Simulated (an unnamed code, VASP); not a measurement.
## SnO2 in VASP and in the unnamed code

File INCAR:

```
PREC = Accurate ; ENCUT = 520
EDIFF = 1E-6 ; ISMEAR = 0
SIGMA = 0.05 ; LREAL = False
LASPH = True ; NELM = 100
ALGO = Normal ; ISIF = 2
LWAVE = False ; LCHARG = False
GGA = PE ; NBANDS = 64
KPAR = 4
```

Contents of KPOINTS:

```
Automatic mesh
0
Gamma
  8 8 8
```

File POSCAR:

```
SnO2
1.0
    5.1697993239      0.0000000000      0.0000000000
    0.0000000000      5.1697993239      0.0000000000
    0.0000000000      0.0000000000      5.1697993239
Sn O
4 8
Direct
   -0.0580293317      0.5000000000      0.5000000000
    0.4419706683      0.5000000000      0.0000000000
    0.4419706683      0.0000000000      0.5000000000
   -0.0580293317      0.0000000000      0.0000000000
    0.3390931048      0.1609068952      0.8390931048
    0.1609068952      0.8390931048      0.3390931048
    0.8390931048      0.3390931048      0.1609068952
    0.6609068952      0.6609068952      0.6609068952
    0.3390931048      0.3390931048      0.3390931048
    0.1609068952      0.6609068952      0.8390931048
    0.8390931048      0.1609068952      0.6609068952
    0.6609068952      0.8390931048      0.1609068952
```

Input for the unnamed code:

```yaml
crystal:
  lattice:
    - [5.1697993239, 0.0, 0.0]
    - [0.0, 5.1697993239, 0.0]
    - [0.0, 0.0, 5.1697993239]
  atoms:
    - { symbol: Sn, position: [-0.0580293317, 0.5, 0.5] }
    - { symbol: Sn, position: [0.4419706683, 0.5, 0.0] }
    - { symbol: Sn, position: [0.4419706683, 0.0, 0.5] }
    - { symbol: Sn, position: [-0.0580293317, 0.0, 0.0] }
    - { symbol: O, position: [0.3390931048, 0.1609068952, 0.8390931048] }
    - { symbol: O, position: [0.1609068952, 0.8390931048, 0.3390931048] }
    - { symbol: O, position: [0.8390931048, 0.3390931048, 0.1609068952] }
    - { symbol: O, position: [0.6609068952, 0.6609068952, 0.6609068952] }
    - { symbol: O, position: [0.3390931048, 0.3390931048, 0.3390931048] }
    - { symbol: O, position: [0.1609068952, 0.6609068952, 0.8390931048] }
    - { symbol: O, position: [0.8390931048, 0.1609068952, 0.6609068952] }
    - { symbol: O, position: [0.6609068952, 0.8390931048, 0.1609068952] }
basis:
  ecutwfc: 420
kpoints:
  mp_grid: { grid: [8, 8, 8] }
hamiltonian:
  xc: pbe
scf:
  occupations: { method: gaussian, width: 0.05 }
output:
  forces: true
  stress: true
  eigenvalues: true
```

Change from the starting cell: all Sn atoms moved -0.300 Å, as atom 1 along Cartesian [1 0 0].

Alike in both runs: task single point; functional PBE; k mesh 8 × 8 × 8; occupations gaussian, width 0.05 eV; no spin polarisation.

|  | VASP | unnamed code |
| --- | --- | --- |
| version | VASP 6.6.1 | unnamed code |
| potentials or method | VASP PAW PBE potentials, release 64 (Sn_d, O) | scalar-relativistic, plane waves, PAW |
| plane-wave cutoff (eV) | 520 | 420 |
| valence electrons in the cell | 104 | 104 |

|  | VASP | unnamed code | unnamed code less VASP |
| --- | --- | --- | --- |
| gap on the k mesh at the Fermi level (eV) | 0.57 | 0.59 | +0.016 |
| least direct gap on the mesh (eV) | 0.62 | 0.63 | +0.014 |
| pressure (GPa) | 10.3 | 9.9 | -0.43 |
| traceless stress, the component that is largest in VASP (GPa) | 2.52 | 2.74 | +0.216 |
| rms of the force components (eV/Å) | 2.030 | 2.001 | -0.0291 |

Atom by atom the forces differ by 0.036 eV/Å (rms over components). The functional is the same, so the differences come from potentials, cutoffs and numerics.

Time and hardware:

- unnamed code: 43 s of wall time on 4 threads of an Intel Xeon at 2.5 GHz (Skylake/Cascade Lake), started by `dft run input.yaml --threads 4 --pin off --max-ram 9216MiB --backend cpu --events-out ev --progress --plain --runs-dir out`.

Each time is that of a single run on a shared host, so it is rough. A run may also have computed things that aren't shown. The unnamed code was a development build.
